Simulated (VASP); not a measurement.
# Al4N5 in VASP: single point with PBE

Aim: the single point of Al4N5 with PBE.

All numbers are computed with VASP 6.6.1; they aren't measurements. Logs are shortened: lines on timing, memory, paths and dates and some standing lists are left out, and cuts for length are marked.

### Step 1. The cell of the first run

The cell holds a slab with vacuum, 9 atoms: a = 3.130 Å, b = 5.017 Å, c = 19.062 Å, α = 90.00°, β = 90.00°, γ = 90.00°.

### Step 2. Single point, PBE, collinear spin

Input file INCAR:

```
SYSTEM = Al4N5
ALGO = Normal
DIPOL = 0.5 0.5 0.323
EDIFF = 1E-6
ENCUT = 520
GGA = PE
GGA_COMPAT = .False.
IDIPOL = 3
ISIF = 2
ISMEAR = 0
ISPIN = 2
LASPH = .True.
LCHARG = .False.
LDIPOL = .True.
LORBIT = 11
LREAL = .False.
LWAVE = .False.
MAGMOM = 0 0 0 0 0 0 0 0 3
NBANDS = 32
NELM = 200
NELMDL = -8
PREC = Accurate
SIGMA = 0.05
```

Input file KPOINTS:

```
k-points
0
Gamma
  9 6 1
  0 0 0
```

Input file POSCAR:

```
Al4N5
1.0
    3.1297683445      0.0000000000      0.0000000000
    0.0000000000      5.0173032419      0.0000000000
    0.0000000000      0.0000000000     19.0620320396
Al N
4 5
Direct
    0.0000000000      0.9982714950      0.2098412169
    0.5000000000      0.4982714950      0.2572383830
    0.5000000000      0.9915197257      0.3577010219
    0.0000000000      0.4624332462      0.3868097530
    0.0000000000      0.6167285050      0.2098412169
    0.5000000000      0.1167285050      0.2572383830
    0.5000000000      0.6143669392      0.3564124135
    0.0000000000      0.1112303975      0.3967065014
    0.0000000000      0.1112303975      0.4723520741
```

Potentials or basis: VASP PAW PBE potentials, release 64 (Al, N).

The run is started by

```console
$ cat potpaw_PBE.64/Al/POTCAR potpaw_PBE.64/N/POTCAR > POTCAR
$ mpirun -np 1 vasp_std > vasp.out
```

OUTCAR:

```text
SYSTEM = Al4N5
   EDIFF = 1E-6
   ENCUT = 520
   GGA = PE
   ISIF = 2
   ISMEAR = 0
   ISPIN = 2
   LASPH = .True.
   LORBIT = 11
   LREAL = .False.
   NELM = 200
   NELMDL = -8
   PREC = Accurate

 ion  position               nearest neighbor table
   1  0.000  0.998  0.210-   6 1.90   6 1.90   5 1.91   2 3.09   2 3.09   2 3.09   2 3.09   3 3.22
                             3 3.22
   2  0.500  0.498  0.257-   5 1.90   5 1.90   6 1.91   7 1.98   4 2.93   4 2.93   1 3.09   1 3.09
                             1 3.09   1 3.09   3 3.13   3 3.18
   3  0.500  0.992  0.358-   8 1.83   8 1.83   7 1.89   6 2.02   4 2.89   4 2.89   2 3.13   4 3.13
                             4 3.13   2 3.18   1 3.22   1 3.22
   4  0.000  0.462  0.387-   8 1.77   7 1.83   7 1.83   9 2.40   3 2.89   3 2.89   2 2.93   2 2.93
                             3 3.13   3 3.13
   5  0.000  0.617  0.210-   2 1.90   2 1.90   1 1.91
   6  0.500  0.117  0.257-   1 1.90   1 1.90   2 1.91   3 2.02
   7  0.500  0.614  0.356-   4 1.83   4 1.83   3 1.89   2 1.98
   8  0.000  0.111  0.397-   9 1.44   4 1.77   3 1.83   3 1.83
   9  0.000  0.111  0.472-   8 1.44   4 2.40

  LATTYP: Found a simple orthorhombic cell.
 ALAT       =     3.1297683445
 B/A-ratio  =     1.6030909287
 C/A-ratio  =     6.0905568532

  Lattice vectors:

 A1 = (   3.1297683445,   0.0000000000,   0.0000000000)
 A2 = (   0.0000000000,   5.0173032419,   0.0000000000)
 A3 = (   0.0000000000,   0.0000000000,  19.0620320396)

Analysis of symmetry for initial positions (statically):
=====================================================================
 Subroutine PRICEL returns:
 Original cell was already a primitive cell.

 Routine SETGRP: Setting up the symmetry group for a
 simple orthorhombic supercell.

 Subroutine GETGRP returns: Found  2 space group operations
 (whereof  2 operations were pure point group operations)
 out of a pool of  8 trial point group operations.

The static configuration has the point symmetry C_1h.

Analysis of symmetry for dynamics (positions and initial velocities):
=====================================================================
 Subroutine PRICEL returns:
 Original cell was already a primitive cell.

 Routine SETGRP: Setting up the symmetry group for a
 simple orthorhombic supercell.

 Subroutine GETGRP returns: Found  2 space group operations
 (whereof  2 operations were pure point group operations)
 out of a pool of  8 trial point group operations.

The dynamic configuration has the point symmetry C_1h.

Analysis of structural, dynamic, and magnetic symmetry:
[... 175 lines left out ...]
 val. band max:       -0.8117266773   @ k =   0.1111   0.1667   0.0000
 cond. band min:      -0.7738688284   @ k =   0.4444   0.0000   0.0000
 fundamental gap:      0.0378578489
 Fermi energy:        -0.7832359345

 spin component 1

 k-point     1 :       0.0000    0.0000    0.0000
  band No.  band energies     occupation
      1     -20.9117      1.00000
      2     -17.8461      1.00000
      3     -16.8651      1.00000
      4     -14.7964      1.00000
      5     -13.5456      1.00000
      6      -9.5639      1.00000
[... 649 lines left out ...]
     29       5.9241      0.00000
     30       6.3635      0.00000
 Fermi energy:        -0.7832359345

 spin component 2

 k-point     1 :       0.0000    0.0000    0.0000
  band No.  band energies     occupation
      1     -20.4702      1.00000
      2     -17.7991      1.00000
      3     -16.8771      1.00000
      4     -14.7835      1.00000
      5     -12.7175      1.00000
      6      -9.4823      1.00000
[... 649 lines left out ...]
     29       5.9432      0.00000
     30       6.2982      0.00000
 [bands above 30 left out]

------------------------ aborting loop because EDIFF is reached ----------------------------------------

 vacuum level on the upper side and lower side of the slab       (xc-potential included)         1.155        -1.152

  FORCE on cell =-STRESS in cart. coord.  units (eV):
  Direction    XX          YY          ZZ          XY          YZ          ZX
  --------------------------------------------------------------------------------------
  -------------------------------------------------------------------------------------
  Total        3.6080395      0.9529453     -3.0381849      0.0000000      3.4678145      0.0000000
  in kB       19.3121280      5.1006651    -16.2619658      0.0000000     18.5615697      0.0000000
  external PRESSURE =       2.7169424 kB  Pullay stress =       0.0000000 kB

 VOLUME and BASIS-vectors are now :
 -----------------------------------------------------------------------------
  energy-cutoff  :      520.00
  volume of cell :      299.33
      direct lattice vectors                 reciprocal lattice vectors
     3.129768344  0.000000000  0.000000000     0.319512465  0.000000000  0.000000000
     0.000000000  5.017303242  0.000000000     0.000000000  0.199310257  0.000000000
     0.000000000  0.000000000 19.062032040     0.000000000  0.000000000  0.052460304

 POSITION                                       TOTAL-FORCE (eV/Angst)
 -----------------------------------------------------------------------------------
      0.00000      5.00863      4.00000         0.000000     -1.640582      1.410096
      1.56488      2.49998      4.90349         0.000000      0.932677     -2.332019
      1.56488      4.97476      6.81851         0.000000     -1.425100     -1.936805
      0.00000      2.32017      7.37338         0.000000      1.770360      1.765427
      0.00000      3.09431      4.00000         0.000000      0.563459      1.137973
      1.56488      0.58566      4.90349         0.000000      0.191985      0.457796
      1.56488      3.08247      6.79394         0.000000     -0.155972      0.238655
      0.00000      0.55808      7.56203         0.000000     -1.468876     -0.871451
      0.00000      0.55808      9.00399         0.000000      1.232049      0.130329
 -----------------------------------------------------------------------------------
    total drift:                                0.000000     -0.000542      0.000069

  FREE ENERGIE OF THE ION-ELECTRON SYSTEM (eV)
  ---------------------------------------------------
  free  energy   TOTEN  =       -59.1883157631 eV

  energy  without entropy=      -59.1835830186  energy(sigma->0) =      -59.18594939

 vacuum level on the upper side and lower side of the slab         5.401         3.028

 total charge

# of ion       s       p       d       tot
------------------------------------------
    1        0.385   0.364   0.000   0.749
    2        0.368   0.420   0.000   0.788
    3        0.371   0.436   0.000   0.807
    4        0.380   0.454   0.000   0.834
    5        1.238   2.477   0.000   3.715
    6        1.233   2.571   0.000   3.804
    7        1.229   2.632   0.000   3.861
    8        1.237   2.695   0.000   3.931
    9        1.330   2.165   0.000   3.495
--------------------------------------------------
tot          7.771  14.214   0.000  21.985

 magnetization (x)

# of ion       s       p       d       tot
------------------------------------------
    1       -0.011  -0.011   0.000  -0.022
    2       -0.001  -0.000   0.000  -0.001
    3        0.012   0.015   0.000   0.027
    4       -0.002  -0.008   0.000  -0.010
    5       -0.003   0.002   0.000  -0.001
    6       -0.004  -0.005   0.000  -0.009
    7       -0.001   0.000   0.000  -0.001
    8       -0.002   0.056   0.000   0.054
    9        0.021   0.732   0.000   0.753
--------------------------------------------------
tot          0.011   0.781   0.000   0.792
```

OSZICAR:

```text
N       E                     dE             d eps       ncg     rms          rms(c)
DAV:   1     0.263932793796E+03    0.26393E+03   -0.14128E+04  2560   0.900E+02
DAV:   2    -0.208932319693E+02   -0.28483E+03   -0.26905E+03  3592   0.212E+02
DAV:   3    -0.674102070835E+02   -0.46517E+02   -0.45851E+02  3200   0.890E+01
[... 25 lines left out ...]
DAV:  29    -0.591882546410E+02   -0.84486E-04   -0.39415E-06  2696   0.548E-03    0.127E-03
DAV:  30    -0.591882843416E+02   -0.29701E-04   -0.11388E-06  2536   0.336E-03    0.130E-03
DAV:  31    -0.591883124014E+02   -0.28060E-04   -0.17804E-06  2728   0.402E-03    0.128E-03
DAV:  32    -0.591883154859E+02   -0.30845E-05   -0.46775E-07  2640   0.303E-03    0.388E-04
DAV:  33    -0.591883157631E+02   -0.27720E-06   -0.10456E-07  2464   0.175E-03
   1 F= -.59188316E+02 E0= -.59185949E+02  d E =-.473274E-02  mag=     1.0371
```

It took 6.2 min on 1 thread of Intel Xeon 6975P-C (Granite Rapids), shared host; peak memory 0.61 GiB.

Results:

```
Free energy                                           : -59.1883 eV
Largest force                                         : 2.512 eV/Å
Band gap on the k mesh                                : zero (filled and empty bands overlap)
Net moment                                            : 1.04 μB per cell
Site moments                                          : Al -0.02, -0.00, +0.03, -0.01; N -0.00, -0.01, +0.05, +0.75 (each value once) μB
Valence electrons inside the program's atomic spheres : Al 0.75, 0.79, 0.81, 0.83; N 3.71, 3.80, 3.86, 3.93, 3.50
```

Forces on the atoms (eV/Å):
```
Al   0.000 -1.641  1.410
Al   0.000  0.933 -2.332
Al   0.000 -1.425 -1.937
Al   0.000  1.770  1.765
N    0.000  0.563  1.138
N    0.000  0.192  0.458
N    0.000 -0.156  0.239
N    0.000 -1.469 -0.871
N    0.000  1.232  0.130
```

The gap in the log of VASP goes by the Fermi energy; the results here count the filled bands.